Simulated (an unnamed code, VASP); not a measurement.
Ga2O3: VASP beside the unnamed code

File INCAR:

```
PREC     = Accurate       # precision mode
ENCUT    = 600            # plane-wave cutoff, eV
EDIFF    = 1E-6           # SCF threshold, eV
ISMEAR   = 0              # smearing method
SIGMA    = 0.1            # smearing width, eV
LREAL    = False          # projectors in reciprocal space
LASPH    = True           # aspherical terms in the spheres
NELM     = 120            # most SCF steps
ALGO     = Normal         # electronic algorithm
ISIF     = 2              # what is computed and relaxed
LWAVE    = False          # write WAVECAR
LCHARG   = False          # write CHGCAR
GGA      = PE             # functional
NBANDS   = 55             # bands
GGA_COMPAT= False
```

Contents of KPOINTS:

```
regular mesh
0
Gamma
  6 6 6
```

File POSCAR:

```
Ga2O3
1.0
    2.4869998300      1.4358700200      4.5258320900
   -2.4869998300      1.4358700200      4.5258320900
    0.0000000000     -2.8717400400      4.5258320900
Ga O
4 6
Direct
    0.6479040000      0.6479040000      0.6479040000
    0.8520960000      0.8520960000      0.8520960000
    0.1479040000      0.1479040000      0.1479040000
    0.3520960000      0.3520960000      0.3520960000
    0.4438545000      0.0561455000      0.7500000000
    0.9438545000      0.2500000000      0.5561455000
    0.0561455000      0.7500000000      0.4438545000
    0.7500000000      0.4438545000      0.0561455000
    0.2500000000      0.5561455000      0.9438545000
    0.5561455000      0.9438545000      0.2500000000
```

Input for the unnamed code:

```yaml
crystal:
  lattice:
    - [2.48699983, 1.43587002, 4.52583209]
    - [-2.48699983, 1.43587002, 4.52583209]
    - [0.0, -2.87174004, 4.52583209]
  atoms:
    - { symbol: Ga, position: [0.647904, 0.647904, 0.647904] }
    - { symbol: Ga, position: [0.852096, 0.852096, 0.852096] }
    - { symbol: Ga, position: [0.147904, 0.147904, 0.147904] }
    - { symbol: Ga, position: [0.352096, 0.352096, 0.352096] }
    - { symbol: O, position: [0.4438545, 0.0561455, 0.75] }
    - { symbol: O, position: [0.9438545, 0.25, 0.5561455] }
    - { symbol: O, position: [0.0561455, 0.75, 0.4438545] }
    - { symbol: O, position: [0.75, 0.4438545, 0.0561455] }
    - { symbol: O, position: [0.25, 0.5561455, 0.9438545] }
    - { symbol: O, position: [0.5561455, 0.9438545, 0.25] }
basis:
  ecutwfc: 420
kpoints:
  mp_grid: { grid: [6, 6, 6] }
hamiltonian:
  xc: pbe
  pseudopotentials: { kind: paw }
scf:
  occupations: { method: gaussian, width: 0.1 }
output:
  forces: true
  stress: true
  eigenvalues: true
```

Alike in both runs: task single point; functional PBE; k mesh 6 × 6 × 6; occupations gaussian, width 0.1 eV; no spin polarisation.

```csv
,VASP,unnamed code
version,VASP 6.6.1,unnamed code
potentials or method,"VASP PAW PBE potentials, release 64 (Ga_d, O)","scalar-relativistic, plane waves, PAW"
plane-wave cutoff (eV),600,420
valence electrons in the cell,88,88
```

|  | VASP | unnamed code | unnamed code less VASP |
| --- | --- | --- | --- |
| gap on the k mesh at the Fermi level (eV) | 2.82 | 2.82 | +0.007 |
| least direct gap on the mesh (eV) | 3.06 | 3.06 | +0.006 |
| pressure (GPa) | 9.1 | 8.3 | -0.78 |
| traceless stress, the component that is largest in VASP (GPa) | -1.02 | -0.99 | +0.032 |
| rms of the force components (eV/Å) | 0.191 | 0.183 | -0.0077 |

Atom by atom the forces differ by 0.010 eV/Å (rms over components). With one functional, cell and mesh, what is left measures potentials, basis and numerics.

Cost of the runs:

- unnamed code: 2.8 s of wall time on 4 threads of an AMD EPYC 7R43 (Zen 3), started by `dft run input.yaml --threads 4 --pin off --max-ram 10240MiB --backend cpu --events-out ev --progress --plain --runs-dir out`.

Each time is that of a single run on a shared host, so it is rough. A time includes anything else that the run computed. The unnamed code was a development build. These times show the scale of the cost.
